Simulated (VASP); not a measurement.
# RaSe (P-6m2) in VASP: a series of runs

RaSe is run at these levels: PBEsol; tasks: single point, relaxation of shape and atoms at fixed volume.

Program: VASP 6.6.1. These are calculated values, not measurements. Logs are shortened: lines on timing, memory, paths and dates and some standing lists are left out, and cuts for length are marked.

### 1 The cell of the first run

It takes space group P-6m2 (No. 187, hexagonal). The conventional cell has a = 4.726 Å, b = 4.726 Å, c = 4.612 Å, α = 90.00°, β = 90.00°, γ = 120.00°. Within 4.8 Å of Ra (site symmetry -6m2) lie 6 Se at 3.57 Å and 8 Ra at 4.61 to 4.73 Å. Within 4.8 Å of Se (site symmetry -6m2) lie 6 Ra at 3.57 Å and 8 Se at 4.61 to 4.73 Å.

### 2 Single point, PBEsol

INCAR

```
PREC     = Accurate       # precision mode
ENCUT    = 520            # plane-wave cutoff, eV
EDIFF    = 1E-6           # SCF threshold, eV
ISMEAR   = 0              # smearing method
SIGMA    = 0.05           # smearing width, eV
LREAL    = False          # projectors in reciprocal space
LASPH    = True           # aspherical terms in the spheres
NELM     = 100            # most SCF steps
ALGO     = Fast           # electronic algorithm
ISIF     = 2              # what is computed and relaxed
LWAVE    = False          # write WAVECAR
LCHARG   = True           # write CHGCAR
GGA      = PS             # functional
LELF     = True           # ELF
LVHAR    = True         
NBANDS   = 15             # bands
```

KPOINTS

```
regular mesh
0
Gamma
  6 6 4
```

POSCAR

```
RaSe
1.0
    4.7260312699      0.0000000000      0.0000000000
   -2.3630156349      4.0928631387      0.0000000000
    0.0000000000      0.0000000000      4.6123723723
Ra Se
1 1
Direct
    0.0000000000      0.0000000000      0.0000000000
    0.6666666667      0.3333333333      0.5000000000
```

Potentials or basis: VASP PAW PBE potentials, release 64 (Ra_sv, Se).

On the command line:

```console
$ cat potpaw_PBE.64/Ra_sv/POTCAR potpaw_PBE.64/Se/POTCAR > POTCAR
$ mpirun -np 1 vasp_std > vasp.out
```

OUTCAR:

```text
PREC = Accurate
   ENCUT = 520
   EDIFF = 1E-6
   ISMEAR = 0
   LREAL = False
   LASPH = True
   NELM = 100
   ISIF = 2
   GGA = PS

 ion  position               nearest neighbor table
   1  0.000  0.000  0.000-
   2  0.667  0.333  0.500-

  LATTYP: Found a hexagonal cell.
 ALAT       =     4.7260312699
 C/A-ratio  =     0.9759504559

  Lattice vectors:

 A1 = (   4.7260312699,   0.0000000000,   0.0000000000)
 A2 = (  -2.3630156349,   4.0928631387,   0.0000000000)
 A3 = (   0.0000000000,   0.0000000000,   4.6123723723)

Analysis of symmetry for initial positions (statically):
=====================================================================
 Subroutine PRICEL returns:
 Original cell was already a primitive cell.

 Routine SETGRP: Setting up the symmetry group for a
 hexagonal supercell.

 Subroutine GETGRP returns: Found 12 space group operations
 (whereof 12 operations were pure point group operations)
 out of a pool of 24 trial point group operations.

The static configuration has the point symmetry D_3h.

Analysis of symmetry for dynamics (positions and initial velocities):
=====================================================================
 Subroutine PRICEL returns:
 Original cell was already a primitive cell.

 Routine SETGRP: Setting up the symmetry group for a
 hexagonal supercell.

 Subroutine GETGRP returns: Found 12 space group operations
 (whereof 12 operations were pure point group operations)
 out of a pool of 24 trial point group operations.

The dynamic configuration has the point symmetry D_3h.

 Subroutine INISYM returns: Found 12 space group operations
 (whereof 12 operations are pure point group operations),
 and found     1 'primitive' translations

----------------------------------------------------------------------------------------

                                     Primitive cell

  volume of cell :      89.2171

  direct lattice vectors                    reciprocal lattice vectors
     4.726031270  0.000000000  0.000000000     0.211594030  0.122163870  0.000000000
    -2.363015635  4.092863139  0.000000000     0.000000000  0.244327740  0.000000000
     0.000000000  0.000000000  4.612372372     0.000000000  0.000000000  0.216808167

  length of vectors
     4.726031270  4.726031270  4.612372372     0.244327740  0.244327740  0.216808167

  position of ions in fractional coordinates (direct lattice)
     0.000000000  0.000000000  0.000000000
     0.666666667  0.333333333  0.500000000

  ion indices of the primitive-cell ions
   primitive index   ion index
                 1           1
                 2           2

----------------------------------------------------------------------------------------

 KPOINTS: regular mesh

Automatic generation of k-mesh.
 Grid dimensions read from file:
 generate k-points for:    6    6    4

 Generating k-lattice:

  Cartesian coordinates                     Fractional coordinates (reciprocal lattice)
     0.035265672  0.020360645  0.000000000     0.166666667  0.000000000  0.000000000
     0.000000000  0.040721290  0.000000000     0.000000000  0.166666667  0.000000000
     0.000000000  0.000000000  0.054202042     0.000000000  0.000000000  0.250000000

  Length of vectors
     0.040721290  0.040721290  0.054202042

  Shift w.r.t. Gamma in fractional coordinates (k-lattice)
     0.000000000  0.000000000  0.000000000

 Subroutine IBZKPT returns following result:
 ===========================================

 Found     21 irreducible k-points:

 Following reciprocal coordinates:
            Coordinates               Weight
  0.000000  0.000000  0.000000      1.000000
  0.166667  0.000000  0.000000      6.000000
  0.333333 -0.000000  0.000000      6.000000
  0.500000  0.000000  0.000000      3.000000
  0.166667  0.166667  0.000000      6.000000
  0.333333  0.166667  0.000000     12.000000
[... 13 lines left out ...]
  0.333333  0.166667  0.500000     12.000000
  0.333333  0.333333  0.500000      2.000000
   k-points           NKPTS =     21   k-points in BZ     NKDIM =     21   number of bands    NBANDS=     15
   number of dos      NEDOS =    301   number of ions     NIONS =      2
   total plane-waves  NPLWV =  46656
   dimension x,y,z NGX =    36 NGY =   36 NGZ =   36
   dimension x,y,z NGXF=    72 NGYF=   72 NGZF=   72
   ions per type =               1   1
   NGX,Y,Z   is equivalent  to a cutoff of  12.66, 12.66, 12.98 a.u.
   NGXF,Y,Z  is equivalent  to a cutoff of  25.33, 25.33, 25.95 a.u.
 SYSTEM =  unknown system
   PREC   = accura    normal or accurate (medium, high low for compatibility)
   ISTART =      0    job   : 0-new  1-cont  2-samecut
   ICHARG =      2    charge: 1-file 2-atom 10-const
   ISPIN  =      1    spin polarized calculation?
   LNONCOLLINEAR =      F non collinear calculations
   LSORBIT =      F    spin-orbit coupling
   LASPH  =      T    aspherical Exc in radial PAW
   ENCUT  =  520.0 eV  38.22 Ry    6.18 a.u.   8.79  8.79  8.58*2*pi/ulx,y,z
   NELM   =    100;   NELMIN=  2; NELMDL= -5     # of ELM steps
   EDIFF  = 0.1E-05   stopping-criterion for ELM
   LREAL  =      F    real-space projection
   EDIFFG = 0.1E-04   stopping-criterion for IOM
   NSW    =      0    number of steps for IOM
   IBRION =     -1    ionic relax: 0-MD 1-quasi-New 2-CG
   NFREE  =      0    steps in history (QN), initial steepest desc. (CG)
   ISIF   =      2    stress and relaxation
   ISYM   =      2    0-nonsym 1-usesym 2-fastsym
   POTIM  = 0.5000    time-step for ionic-motion
   TEBEG  =    0.0;   TEEND  =   0.0 temperature during run
   PSTRESS=    0.0 pullay stress
   NELECT =      16.0000    total number of electrons
   NUPDOWN=      -1.0000    fix difference up-down
   EMIN   =  10.00;   EMAX   =-10.00  energy-range for DOS
   EFERMI =   0.00;   METHOD = LEGACY
   ISMEAR =     0;   SIGMA  =   0.05  broadening in eV -4-tet -1-fermi 0-gaus
   EFERMI_NEDOS =   21; number of points for ismear=-14 and -15
   IALGO  =     68    algorithm
   IMIX   =      4    mixing-type and parameters
     AMIX     =   0.40;   BMIX     =  1.00
     AMIX_MAG =   1.60;   BMIX_MAG =  1.00
  volume/ion in A,a.u.               =      44.61       301.03
  Fermi-wavevector in a.u.,A,eV,Ry     =   0.923206  1.744607 11.596380  0.852310
  Thomas-Fermi vector in A             =   2.048818
   LORBIT       =      0    0 simple, 1 ext, 2 COOP (PROOUT), +10 PAW based schemes
   GGA     = PS    functional components
   LHFCALC =     F    Hartree Fock is set to
   AEXX    =    0.0000 exact exchange contribution
   IVDW    =     0    specifies the selected vdW correction
   LEPSILON=     F    determine dielectric tensor
   LRPA    =     F    only Hartree local field effects (RPA)
 non-spin polarized calculation
 RMM-DIIS sequential band-by-band and
 Gauss-broadening in eV      SIGMA  =   0.05
  energy-cutoff  :      520.00
  volume of cell :       89.22
 maximum number of plane-waves:      2435
 NGX is ok and might be reduce to    36
   NGX = 17   NGY = 17   NGZ = 17

 number of electron      16.0000001 magnetization

 Free energy of the ion-electron system (eV)
  ---------------------------------------------------
  ext. energy  EPLUGINS =         0.00000000
  ---------------------------------------------------
  free energy    TOTEN  =        -8.76190813 eV

  energy without entropy =       -8.76190813  energy(sigma->0) =       -8.76190813

 E-fermi :   1.6015     XC(G=0):  -8.1342

 val. band max:        1.2926859016   @ k =   0.0000   0.0000   0.0000
 cond. band min:       2.6240820948   @ k =   0.0000   0.0000   0.0000
 fundamental gap:      1.3313961932
 Fermi energy:         1.6015000190

 k-point     1 :       0.0000    0.0000    0.0000
  band No.  band energies     occupation
      1     -27.7366      2.00000
      2      -9.3290      2.00000
      3      -9.3290      2.00000
      4      -9.2989      2.00000
      5      -9.2521      2.00000
      6       1.1248      2.00000
      7       1.1248      2.00000
      8       1.2927      2.00000
      9       2.6241      0.00000
     10       3.9676      0.00000
     11       6.3905      0.00000
     12       6.3905      0.00000
     13       7.5375      0.00000
     14       7.5375      0.00000
     15       8.0098      0.00000

 k-point     2 :       0.1667    0.0000    0.0000
  band No.  band energies     occupation
      1     -27.7334      2.00000
      2      -9.7441      2.00000
      3      -9.3532      2.00000
      4      -9.2347      2.00000
      5      -8.9065      2.00000
      6       0.5577      2.00000
      7       1.1573      2.00000
      8       1.1647      2.00000
      9       3.3032      0.00000
     10       4.5094      0.00000
     11       5.6398      0.00000
     12       6.5717      0.00000
     13       7.3139      0.00000
     14       7.5314      0.00000
     15       8.7856      0.00000

 k-point     3 :       0.3333   -0.0000    0.0000
  band No.  band energies     occupation
      1     -27.7271      2.00000
      2     -10.0721      2.00000
      3      -9.4008      2.00000
      4      -9.1995      2.00000
      5      -8.6222      2.00000
      6      -0.0620      2.00000
      7       0.9084      2.00000
      8       1.2272      2.00000
      9       3.8834      0.00000
     10       5.1748      0.00000
     11       5.9512      0.00000
     12       6.9827      0.00000
     13       7.1779      0.00000
     14       7.2496      0.00000
     15       9.0634      0.00000
[... 289 lines left out ...]
 k-point    20 :       0.3333    0.1667    0.5000
  band No.  band energies     occupation
      1     -27.7157      2.00000
      2      -9.6841      2.00000
      3      -9.6251      2.00000
      4      -9.4271      2.00000
      5      -8.9146      2.00000
      6       0.2134      2.00000
      7       0.2189      2.00000
      8       1.0326      2.00000
      9       4.4071      0.00000
     10       5.9905      0.00000
     11       7.0606      0.00000
     12       7.8272      0.00000
     13       8.1521      0.00000
     14       8.5978      0.00000
     15       9.0548      0.00000

 k-point    21 :       0.3333    0.3333    0.5000
  band No.  band energies     occupation
      1     -27.7141      2.00000
      2      -9.5801      2.00000
      3      -9.5319      2.00000
      4      -9.5003      2.00000
      5      -9.1096      2.00000
      6      -0.0143      2.00000
      7       0.3628      2.00000
      8       1.1588      2.00000
      9       4.9703      0.00000
     10       6.1215      0.00000
     11       6.5038      0.00000
     12       7.4862      0.00000
     13       8.2007      0.00000
     14       8.9357      0.00000
     15       8.9702      0.00000

------------------------ aborting loop because EDIFF is reached ----------------------------------------

  FORCE on cell =-STRESS in cart. coord.  units (eV):
  Direction    XX          YY          ZZ          XY          YZ          ZX
  --------------------------------------------------------------------------------------
  -------------------------------------------------------------------------------------
  Total       -1.5099118     -1.5099118     -4.1477738     -0.0000000      0.0000000      0.0000000
  in kB      -27.1152734    -27.1152734    -74.4864830     -0.0000000      0.0000000      0.0000000
  external PRESSURE =     -42.9056766 kB  Pullay stress =       0.0000000 kB

 VOLUME and BASIS-vectors are now :
 -----------------------------------------------------------------------------
  energy-cutoff  :      520.00
  volume of cell :       89.22
      direct lattice vectors                 reciprocal lattice vectors
     4.726031270  0.000000000  0.000000000     0.211594030  0.122163870  0.000000000
    -2.363015635  4.092863139  0.000000000     0.000000000  0.244327740  0.000000000
     0.000000000  0.000000000  4.612372372     0.000000000  0.000000000  0.216808167

 POSITION                                       TOTAL-FORCE (eV/Angst)
 -----------------------------------------------------------------------------------
      0.00000      0.00000      0.00000         0.000000     -0.000000      0.000000
      2.36302      1.36429      2.30619        -0.000000      0.000000      0.000000
 -----------------------------------------------------------------------------------
    total drift:                               -0.000000      0.000000      0.000000

  FREE ENERGIE OF THE ION-ELECTRON SYSTEM (eV)
  ---------------------------------------------------
  free  energy   TOTEN  =        -8.7619081251 eV

  energy  without entropy=       -8.7619081251  energy(sigma->0) =       -8.76190813
```

Wall time 16 s (1 thread of Intel Xeon 6975P-C (Granite Rapids), shared host); peak memory 0.23 GiB.

Results:

```yaml
Free_energy: -8.7619 eV
Pressure: -4.3 GPa
Band_gap_on_the_k_mesh: 1.33 eV
```

Levels at points of the mesh, in eV from the valence-band top:
| k point | band 4 | band 5 | band 6 | band 7 | band 8 | band 9 | band 10 | band 11 | band 12 | band 13 |
| --- | --- | --- | --- | --- | --- | --- | --- | --- | --- | --- |
| (0.00, 0.00, 0.00) | -10.59 | -10.54 | -0.17 | -0.17 | 0.00 | 1.33 | 2.67 | 5.10 | 5.10 | 6.24 |
| (0.50, 0.00, 0.00) | -10.47 | -9.81 | -1.57 | -0.50 | -0.04 | 2.42 | 4.66 | 5.47 | 5.56 | 5.67 |
| (0.00, 0.00, 0.50) | -10.58 | -9.50 | -2.07 | -0.10 | -0.10 | 3.96 | 3.96 | 3.98 | 5.02 | 5.02 |
| (0.50, 0.00, 0.50) | -10.67 | -10.21 | -1.13 | -0.81 | -0.56 | 3.07 | 4.50 | 6.83 | 6.83 | 7.05 |

Caveat: the cell stands under tension; the PAW data sets were made with another functional, which shifts forces and pressure a little; spin-orbit coupling is left out, which moves the levels of the heavy elements.

### 3 Single point, PBEsol

This run uses another cell than the first one, of 37.79 Å³/atom.

Changes to INCAR since step 2:

```diff
@@ -2,3 +2,3 @@
 ENCUT    = 520            # plane-wave cutoff, eV
-EDIFF    = 1E-6           # SCF threshold, eV
+EDIFF    = 1E-7           # SCF threshold, eV
 ISMEAR   = 0              # smearing method
```

KPOINTS

```
regular mesh
0
Gamma
  6 6 6
```

POSCAR

```
RaSe
1.0
    4.5743773804      0.0000000000      0.0000000000
   -2.2871886902      3.9615270179      0.0000000000
    0.0000000000      0.0000000000      4.1709925579
Ra Se
1 1
Direct
    0.0000000000      0.0000000000      0.0000000000
    0.6666666667      0.3333333333      0.5000000000
```

Potentials or basis: VASP PAW PBE potentials, release 64 (Ra_sv, Se).

On the command line:

```console
$ cat potpaw_PBE.64/Ra_sv/POTCAR potpaw_PBE.64/Se/POTCAR > POTCAR
$ mpirun -np 1 vasp_std > vasp.out
```

Wall time 20 s (1 thread of Intel Xeon 6975P-C (Granite Rapids), shared host); peak memory 0.22 GiB.

The run converged. Its results:

* Free energy: -9.0316 eV
* Pressure: 0.1 GPa
* Band gap on the k mesh: 1.61 eV

Stress tensor (GPa, compression positive):
```
0.02 0.00 0.00
0.00 0.02 0.00
0.00 0.00 0.17
```

Levels at points of the mesh, in eV from the valence-band top:
| k point | band 6 | band 7 | band 8 | band 9 | band 10 | band 11 |
| --- | --- | --- | --- | --- | --- | --- |
| (0.00, 0.00, 0.00) | -0.81 | -0.81 | 0.00 | 1.61 | 2.13 | 5.39 |
| (0.50, 0.00, 0.00) | -2.20 | -0.69 | -0.43 | 2.03 | 5.22 | 5.54 |
| (0.00, 0.00, 0.50) | -2.72 | -0.73 | -0.73 | 3.88 | 3.88 | 4.38 |
| (0.50, 0.00, 0.50) | -1.63 | -1.28 | -1.20 | 3.31 | 4.64 | 7.06 |

Caveat: the PAW data sets were made with another functional, which shifts forces and pressure a little; spin-orbit coupling is left out, which moves the levels of the heavy elements. A k mesh can miss the band edges.

### 4 Relaxation of shape and atoms at fixed volume, PBEsol

This run uses another cell than the first one, of 37.79 Å³/atom.

INCAR

```
PREC     = Accurate       # precision mode
ENCUT    = 600            # plane-wave cutoff, eV
EDIFF    = 1E-6           # SCF threshold, eV
ISMEAR   = 0              # smearing method
SIGMA    = 0.05           # smearing width, eV
LREAL    = False          # projectors in reciprocal space
LASPH    = True           # aspherical terms in the spheres
NELM     = 100            # most SCF steps
ALGO     = Normal         # electronic algorithm
ISIF     = 4              # what is computed and relaxed
LWAVE    = False          # write WAVECAR
LCHARG   = False          # write CHGCAR
GGA      = PS             # functional
IBRION   = 2              # ionic algorithm
NSW      = 60             # ionic steps
EDIFFG   = -0.01          # ionic threshold
```

KPOINTS is that of step 3.

POSCAR is that of step 3.

On the command line:

```console
$ cat potpaw_PBE.64/Ra_sv/POTCAR potpaw_PBE.64/Se/POTCAR > POTCAR
$ mpirun -np 1 vasp_std > vasp.out
```

Run time: 22 s. Hardware: 1 thread of Intel Xeon 6975P-C (Granite Rapids), shared host; peak memory 0.26 GiB.

Results (log left out):

```
Free energy               : -9.0312 eV
Energy gained by relaxing : 0.0 meV/atom
Ionic steps               : 2
Pressure after relaxing   : 0.0 GPa
Band gap on the k mesh    : 1.61 eV
```

Final structure:
```xyz
2
Lattice="4.5722 0.0000 0.0000 -2.2861 3.9597 0.0000 0.0000 0.0000 4.1749" Properties=species:S:1:pos:R:3 pbc="T T T"
Ra    0.0000    0.0000    0.0000
Se    2.2861    1.3199    2.0875
```

Levels at points of the mesh, in eV from the valence-band top:
```
           k point  band 6  band 7  band 8  band 9  band 10  band 11
(0.00, 0.00, 0.00)   -0.80   -0.80    0.00    1.61     2.14     5.39
(0.50, 0.00, 0.00)   -2.20   -0.69   -0.42    2.04     5.23     5.54
(0.00, 0.00, 0.50)   -2.71   -0.72   -0.72    3.88     3.88     4.38
(0.50, 0.00, 0.50)   -1.63   -1.27   -1.20    3.31     4.65     7.07
```

Caveat: the PAW data sets were made with another functional, which shifts forces and pressure a little; spin-orbit coupling is left out, which moves the levels of the heavy elements.

(Continued in part 2 of 3.)
